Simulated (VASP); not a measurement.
# C (Fmmm) in VASP: a series of runs, part 2 of 2

VASP 6.6.1. The steps go on from the part before.

## Step 4: Single point, PBE+D3(BJ)

This run uses another cell than the first one, of 9.30 Å³/atom.

INCAR reads:

```
SYSTEM = C
ALGO     = Normal         ! electronic algorithm
EDIFF    = 1E-7           ! SCF threshold, eV
ENCUT    = 520            ! plane-wave cutoff, eV
GGA      = PE             ! functional
ISIF     = 2              ! what is computed and relaxed
ISMEAR   = 0              ! smearing method
IVDW     = 12             ! dispersion correction
LASPH    = .TRUE.         ! aspherical terms in the spheres
LCHARG   = .TRUE.         ! write CHGCAR
LELF     = .TRUE.         ! ELF
LREAL    = .FALSE.        ! projectors in reciprocal space
LVHAR    = .TRUE.       
LWAVE    = .FALSE.        ! write WAVECAR
NBANDS   = 11             ! bands
NELM     = 100            ! most SCF steps
PREC     = Accurate       ! precision mode
SIGMA    = 0.03           ! smearing width, eV
```

KPOINTS reads:

```
k-points
0
G
  16 16 16
  0 0 0
```

POSCAR reads:

```
C
1.0
    0.0000000000      2.1621849493      3.4425960629
    1.2490042705      0.0000000000      3.4425960629
    1.2490042705      2.1621849493      0.0000000000
C
2
Direct
    0.1666966007      0.8333033993      0.1666966007
    0.8333033993      0.1666966007      0.8333033993
```

Launch:

```sh
cat potpaw_PBE.64/C/POTCAR > POTCAR
mpirun -np 1 vasp_std > vasp.out
```

Run time: 70 s. Hardware: 1 thread of Intel Xeon 6975P-C (Granite Rapids), shared host; peak memory 0.22 GiB.

Results (log left out):

- Free energy: -18.7109 eV
- Pressure: -10.1 GPa
- Largest force: 0.021 eV/Å
- Dispersion energy per atom: -0.150 eV

Forces on the atoms (eV/Å):
```
C    0.000 -0.021  0.000
C    0.000  0.021  0.000
```

Stress tensor (GPa, compression positive):
```
-14.92   0.00   0.00
  0.00 -15.12   0.00
  0.00   0.00  -0.26
```

Caveat: the stress differs along the axes, from -15 to -0 GPa.

## Step 5: Single point, PBE+D3(BJ) (atoms shifted along a free coordinate)

INCAR reads:

```
  PREC = Accurate
  ENCUT = 520
  EDIFF = 1E-6
  ISMEAR = 0
  SIGMA = 0.03
  LREAL = F
  LASPH = T
  NELM = 100
  ALGO = Normal
  ISIF = 2
  LWAVE = F
  LCHARG = F
  GGA = PE
  IVDW = 12
  NBANDS = 11
```

KPOINTS reads:

```
Automatic mesh
0
Gamma
  16 16 16
```

POSCAR reads:

```
C
1.0
    0.0000000000      2.1621849493      3.4425960629
    1.2490042705      0.0000000000      3.4425960629
    1.2490042705      2.1621849493      0.0000000000
C
2
Direct
    0.2018401999      0.7981598001      0.2018401999
    0.7981598001      0.2018401999      0.7981598001
```

Launch:

```sh
cat potpaw_PBE.64/C/POTCAR > POTCAR
mpirun -np 1 vasp_std > vasp.out
```

It took 65 s on 1 thread of Intel Xeon 6975P-C (Granite Rapids), shared host; peak memory 0.23 GiB.

It converged, with:

```yaml
Free_energy: -17.1224 eV
Pressure: 13.2 GPa
Largest_force: 7.395 eV/Å
Band_gap_on_the_k_mesh: zero (bands 4 and 5 overlap by 2.05 eV)
Dispersion_energy_per_atom: -0.153 eV
```

Forces on the atoms (eV/Å):
```
C    0.000 -7.395  0.000
C    0.000  7.395  0.000
```

Stress tensor (GPa, compression positive):
```
35.82  0.00  0.00
 0.00  4.41  0.00
 0.00  0.00 -0.66
```

Levels at points of the mesh, in eV from the Fermi level:
```
           k point  band 2  band 3  band 4  band 5  band 6  band 7
(0.00, 0.00, 0.00)   -7.32   -6.93    1.58    2.50    4.11   11.03
(0.50, 0.00, 0.00)  -14.44   -4.76   -1.87   -0.07    4.40   12.30
(0.50, 0.50, 0.00)   -8.61   -7.34    1.68    2.55    9.55   11.28
(0.50, 0.00, 0.50)  -11.52   -8.99   -3.74    5.70    6.25   10.59
(0.00, 0.50, 0.50)  -11.35   -9.02   -4.78    3.75    5.93   12.04
```

Caveat: the cell differs from its parent crystal (atoms shifted along a free coordinate); the stress differs along the axes, from -1 to 36 GPa; forces of over 1 eV/Å act on the atoms, so gaps and moduli don't describe the material at rest.

## Step 6: Single point, PBE+D3(BJ) (atoms shifted along a free coordinate)

INCAR reads:

```
PREC = Accurate
ENCUT = 520
EDIFF = 1E-6
ISMEAR = 0
SIGMA = 0.03
LREAL = F
LASPH = T
NELM = 80
ALGO = Normal
ISIF = 2
LWAVE = F
LCHARG = T
GGA = PE
IVDW = 12
LELF = T
LVHAR = T
NBANDS = 11
```

KPOINTS is that of step 5.

POSCAR reads:

```
C
1.0
    0.0000000000      2.1621849493      3.4425960629
    1.2490042705      0.0000000000      3.4425960629
    1.2490042705      2.1621849493      0.0000000000
C
2
Direct
    0.1315530015      0.8684469985      0.1315530015
    0.8684469985      0.1315530015      0.8684469985
```

Potentials or basis: VASP PAW PBE potentials, release 64 (C).

Launch:

```sh
cat potpaw_PBE.64/C/POTCAR > POTCAR
mpirun -np 1 vasp_std > vasp.out
```

Wall time 64 s (1 thread of Intel Xeon 6975P-C (Granite Rapids), shared host); peak memory 0.23 GiB.

The run converged. Its results:

| Property | Result |
| --- | --- |
| Free energy | -15.7986 eV |
| Pressure | 40.8 GPa |
| Largest force | 23.538 eV/Å |
| Band gap on the k mesh | zero (bands 4 and 5 overlap by 2.28 eV) |
| Dispersion energy per atom | -0.152 eV |

Forces in eV/Å, atoms in the order of the input:
```
C     0.000  23.538   0.000
C     0.000 -23.538   0.000
```

Stress tensor (GPa, compression positive):
```
 -5.75   0.00   0.00
  0.00 129.87   0.00
  0.00   0.00  -1.60
```

Levels at points of the mesh, in eV from the Fermi level:
| k point | band 2 | band 3 | band 4 | band 5 | band 6 | band 7 |
| --- | --- | --- | --- | --- | --- | --- |
| (0.00, 0.00, 0.00) | -7.36 | -7.12 | 1.12 | 2.04 | 3.76 | 8.93 |
| (0.50, 0.00, 0.00) | -12.38 | -6.79 | -4.30 | 3.03 | 3.60 | 11.60 |
| (0.50, 0.50, 0.00) | -8.99 | -7.06 | 1.07 | 1.99 | 8.81 | 8.95 |
| (0.50, 0.00, 0.50) | -13.35 | -5.74 | -1.84 | 0.49 | 7.40 | 9.23 |
| (0.00, 0.50, 0.50) | -13.14 | -5.79 | -2.76 | -1.16 | 7.16 | 13.18 |

Caveat: the cell differs from its parent crystal (atoms shifted along a free coordinate); the stress differs along the axes, from -6 to 130 GPa; forces of over 1 eV/Å act on the atoms, so gaps and moduli don't describe the material at rest.

## Step 7: Summary

```tsv
cell	gap on the mesh (eV)	pressure (GPa)	largest force (eV/Å)
a = 4.039, b = 3.639, c = 2.481 Å, angles 80.2, 62.6, 37.2°, 2 atoms, atomic positions A	none	10.8	7.79
a = 4.065, b = 3.662, c = 2.497 Å, angles 80.2, 62.6, 37.2°, 2 atoms, atomic positions B	-	-2.5	6.05
a = 4.065, b = 3.662, c = 2.497 Å, angles 80.2, 62.6, 37.2°, 2 atoms, atomic positions C	-	-10.1	0.02
a = 4.065, b = 3.662, c = 2.497 Å, angles 80.2, 62.6, 37.2°, 2 atoms, atomic positions D	none	13.2	7.39
a = 4.065, b = 3.662, c = 2.497 Å, angles 80.2, 62.6, 37.2°, 2 atoms, atomic positions E	none	40.8	23.54
```

Alike in all rows: task single point; level PBE+D3(BJ); potentials or basis VASP PAW PBE potentials, release 64 (C); no spin polarisation; k mesh 16 × 16 × 16; cutoff (eV) 520; smearing gaussian 0.03 eV.

Caveats: forces of over 1 eV/Å act on the atoms, so gaps and moduli don't describe the material at rest (at least some runs); the stress differs along the axes, from -0 to 33 GPa (at least some runs); the stress differs along the axes, from -13 to 6 GPa (at least some runs); the stress differs along the axes, from -15 to -0 GPa (at least some runs); the stress differs along the axes, from -1 to 36 GPa (at least some runs); the stress differs along the axes, from -6 to 130 GPa (at least some runs).

Total energies depend on the potentials used, so only differences within one code and one set of settings carry meaning.
